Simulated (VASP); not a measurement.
# Be2ZnTe5 (P4mm) in VASP: single point with PBE

Aim: the single point of Be2ZnTe5 with PBE.

Program: VASP 6.6.1. These are calculated values, not measurements. Logs are shortened: lines on timing, memory, paths and dates and some standing lists are left out, and cuts for length are marked.

**1. The cell of the first run**

It takes space group P4mm (No. 99, tetragonal). Conventional cell: a = 5.856 Å, b = 5.856 Å, c = 8.854 Å, α = 90.00°, β = 90.00°, γ = 90.00°. Within 2.9 Å of Be (site symmetry 2mm) lie 2 Te at 2.22 to 2.24 Å. Zn (site symmetry 4mm) has 4 Te at 2.93 Å and 4 Be at 3.63 Å within 3.9 Å. Within 3.0 Å of Te (site symmetry 2mm) lie 1 Be at 2.24 Å and 2 Te at 2.96 Å. Te (site symmetry 4mm) has 4 Te at 2.96 Å and 4 Be at 3.97 Å within 4.0 Å. Te (site symmetry 2mm) has 1 Be at 2.22 Å and 2 Zn at 2.93 Å within 3.0 Å.

The cell was generated, and may not be a known phase.

**2. Single point, PBE**

INCAR reads:

```
PREC = Accurate ; ENCUT = 600
EDIFF = 1E-6 ; ISMEAR = 0
SIGMA = 0.2 ; LREAL = F
LASPH = T ; NELM = 120
ALGO = Normal ; ISIF = 2
LWAVE = F ; LCHARG = F
GGA = PE ; NBANDS = 33
GGA_COMPAT = F
```

KPOINTS reads:

```
Automatic mesh
0
Gamma
  3 3 2
```

POSCAR reads:

```
Be2ZnTe5
1.0
    5.8560903260      0.0000000000      0.0000000000
    0.0000000000      5.8560903260      0.0000000000
    0.0000000000      0.0000000000      8.8542556206
Be Zn Te
2 1 5
Direct
    0.5000000000      0.0000000000      0.4481561605
    0.0000000000      0.5000000000      0.4481561605
    0.0000000000      0.0000000000      0.2049191422
    0.5000000000      0.0000000000      0.7016691910
    0.0000000000      0.5000000000      0.7016691910
    0.5000000000      0.5000000000      0.7506277385
    0.5000000000      0.0000000000      0.1972796831
    0.0000000000      0.5000000000      0.1972796831
```

Potentials or basis: VASP PAW PBE potentials, release 64 (Be, Zn, Te).

The run is started by

```bash
cat potpaw_PBE.64/Be/POTCAR potpaw_PBE.64/Zn/POTCAR potpaw_PBE.64/Te/POTCAR > POTCAR
mpirun -np 1 vasp_std > vasp.out
```

OUTCAR:

```text
PREC = Accurate
   ENCUT = 600
   EDIFF = 1E-6
   ISMEAR = 0
   LREAL = F
   LASPH = T
   NELM = 120
   ISIF = 2
   GGA = PE

 ion  position               nearest neighbor table
   1  0.500  0.000  0.448-   7 2.22   4 2.24
   2  0.000  0.500  0.448-   8 2.22   5 2.24
   3  0.000  0.000  0.205-   7 2.93   8 2.93   8 2.93   7 2.93
   4  0.500  0.000  0.702-   1 2.24   6 2.96   6 2.96
   5  0.000  0.500  0.702-   2 2.24   6 2.96   6 2.96
   6  0.500  0.500  0.751-   4 2.96   5 2.96   4 2.96   5 2.96
   7  0.500  0.000  0.197-   1 2.22   3 2.93   3 2.93
   8  0.000  0.500  0.197-   2 2.22   3 2.93   3 2.93

  LATTYP: Found a simple tetragonal cell.
 ALAT       =     5.8560903260
 C/A-ratio  =     1.5119738815

  Lattice vectors:

 A1 = (   5.8560903260,   0.0000000000,   0.0000000000)
 A2 = (   0.0000000000,   5.8560903260,   0.0000000000)
 A3 = (   0.0000000000,   0.0000000000,   8.8542556206)

Analysis of symmetry for initial positions (statically):
=====================================================================
 Subroutine PRICEL returns:
 Original cell was already a primitive cell.

 Routine SETGRP: Setting up the symmetry group for a
 simple tetragonal supercell.

 Subroutine GETGRP returns: Found  8 space group operations
 (whereof  8 operations were pure point group operations)
 out of a pool of 16 trial point group operations.

The static configuration has the point symmetry C_4v.

Analysis of symmetry for dynamics (positions and initial velocities):
=====================================================================
 Subroutine PRICEL returns:
 Original cell was already a primitive cell.

 Routine SETGRP: Setting up the symmetry group for a
 simple tetragonal supercell.

 Subroutine GETGRP returns: Found  8 space group operations
 (whereof  8 operations were pure point group operations)
 out of a pool of 16 trial point group operations.

The dynamic configuration has the point symmetry C_4v.

 Subroutine INISYM returns: Found  8 space group operations
 (whereof  8 operations are pure point group operations),
 and found     1 'primitive' translations

----------------------------------------------------------------------------------------

                                     Primitive cell

  volume of cell :     303.6460

  direct lattice vectors                    reciprocal lattice vectors
[... 86 lines left out ...]
   ISIF   =      2    stress and relaxation
   ISYM   =      2    0-nonsym 1-usesym 2-fastsym
   POTIM  = 0.5000    time-step for ionic-motion
   TEBEG  =    0.0;   TEEND  =   0.0 temperature during run
   PSTRESS=    0.0 pullay stress
   NELECT =      46.0000    total number of electrons
   NUPDOWN=      -1.0000    fix difference up-down
   EMIN   =  10.00;   EMAX   =-10.00  energy-range for DOS
   EFERMI =   0.00;   METHOD = LEGACY
   ISMEAR =     0;   SIGMA  =   0.20  broadening in eV -4-tet -1-fermi 0-gaus
   EFERMI_NEDOS =   21; number of points for ismear=-14 and -15
   IALGO  =     38    algorithm
   IMIX   =      4    mixing-type and parameters
     AMIX     =   0.40;   BMIX     =  1.00
     AMIX_MAG =   1.60;   BMIX_MAG =  1.00
  volume/ion in A,a.u.               =      37.96       256.14
  Fermi-wavevector in a.u.,A,eV,Ry     =   0.872713  1.649189 10.362584  0.761628
  Thomas-Fermi vector in A             =   1.992002
   LORBIT       =      0    0 simple, 1 ext, 2 COOP (PROOUT), +10 PAW based schemes
   GGA     = PE    functional components
   LHFCALC =     F    Hartree Fock is set to
   AEXX    =    0.0000 exact exchange contribution
   IVDW    =     0    specifies the selected vdW correction
   LEPSILON=     F    determine dielectric tensor
   LRPA    =     F    only Hartree local field effects (RPA)
 non-spin polarized calculation
 Gauss-broadening in eV      SIGMA  =   0.20
  energy-cutoff  :      600.00
  volume of cell :      303.65
 maximum number of plane-waves:     10144
 NGX is ok and might be reduce to    48

 number of electron      45.9999992 magnetization

 Free energy of the ion-electron system (eV)
  ---------------------------------------------------
  ext. energy  EPLUGINS =         0.00000000
  ---------------------------------------------------
  free energy    TOTEN  =       -22.68034529 eV

  energy without entropy =      -22.64044572  energy(sigma->0) =      -22.66039551

 E-fermi :   2.1977     XC(G=0):  -7.4200

 val. band max:        2.1238818332   @ k =   0.3333   0.3333   0.0000
 cond. band min:       2.9736131910   @ k =   0.3333   0.0000   0.0000
 fundamental gap:      0.8497313579
 Fermi energy:         2.1976517670

 k-point     1 :       0.0000    0.0000    0.0000
  band No.  band energies     occupation
      1     -10.5965      2.00000
      2      -8.9316      2.00000
      3      -8.4592      2.00000
      4      -8.1984      2.00000
      5      -6.8898      2.00000
      6      -5.0851      2.00000
[... 205 lines left out ...]
     32       6.6384      0.00000
     33       6.9474      0.00000

------------------------ aborting loop because EDIFF is reached ----------------------------------------

  FORCE on cell =-STRESS in cart. coord.  units (eV):
  Direction    XX          YY          ZZ          XY          YZ          ZX
  --------------------------------------------------------------------------------------
  -------------------------------------------------------------------------------------
  Total        0.0645746      0.0645746      0.5378601      0.0000000      0.0000000      0.0000000
  in kB        0.3407257      0.3407257      2.8379994      0.0000000      0.0000000      0.0000000
  external PRESSURE =       1.1731503 kB  Pullay stress =       0.0000000 kB

 VOLUME and BASIS-vectors are now :
 -----------------------------------------------------------------------------
  energy-cutoff  :      600.00
  volume of cell :      303.65
      direct lattice vectors                 reciprocal lattice vectors
     5.856090326  0.000000000  0.000000000     0.170762393  0.000000000  0.000000000
     0.000000000  5.856090326  0.000000000     0.000000000  0.170762393  0.000000000
     0.000000000  0.000000000  8.854255621     0.000000000  0.000000000  0.112940042

 POSITION                                       TOTAL-FORCE (eV/Angst)
 -----------------------------------------------------------------------------------
      2.92805      0.00000      3.96809        -0.000000     -0.000000      0.003583
      0.00000      2.92805      3.96809        -0.000000     -0.000000      0.003583
      0.00000      0.00000      1.81441        -0.000000     -0.000000      0.002029
      2.92805      0.00000      6.21276         0.000000     -0.000000      0.022665
      0.00000      2.92805      6.21276         0.000000     -0.000000      0.022665
      2.92805      2.92805      6.64625         0.000000      0.000000      0.001434
      2.92805      0.00000      1.74676         0.000000     -0.000000     -0.027980
      0.00000      2.92805      1.74676         0.000000     -0.000000     -0.027980
 -----------------------------------------------------------------------------------
    total drift:                                0.000000      0.000000      0.000324

  FREE ENERGIE OF THE ION-ELECTRON SYSTEM (eV)
  ---------------------------------------------------
  free  energy   TOTEN  =       -22.6803452897 eV

  energy  without entropy=      -22.6404457214  energy(sigma->0) =      -22.66039551
```

stdout:

```text
POSCAR found type information on POSCAR BeZnTe
 POSCAR found :  3 types and       8 ions
 scaLAPACK will be used
 LDA part: xc-table for (Slater+PW92), standard interpolation
 POSCAR, INCAR and KPOINTS ok, starting setup
 FFT: planning ... GRIDC
 FFT: planning ... GRID_SOFT
 FFT: planning ... GRID
 WAVECAR not read
 entering main loop
```

Wall time 79 s (1 thread of Intel Xeon (Emerald Rapids), shared host); peak memory 0.45 GiB.

What came out:

```yaml
Free_energy: -22.6803 eV
Pressure: 0.1 GPa
Largest_force: 0.028 eV/Å
Band_gap_on_the_k_mesh: zero (bands 23 and 24 overlap by 0.55 eV)
```

Forces in eV/Å, atoms in the order of the input:
```
Be   0.000  0.000  0.004
Be   0.000  0.000  0.004
Zn   0.000  0.000  0.002
Te   0.000  0.000  0.023
Te   0.000  0.000  0.023
Te   0.000  0.000  0.001
Te   0.000  0.000 -0.028
Te   0.000  0.000 -0.028
```

Caveat: semilocal functionals underestimate gaps, and a narrow one can read as zero; spin-orbit coupling is left out, which moves the levels of the heavy elements.

The gap in the log of VASP goes by the Fermi energy; the results here count the filled bands.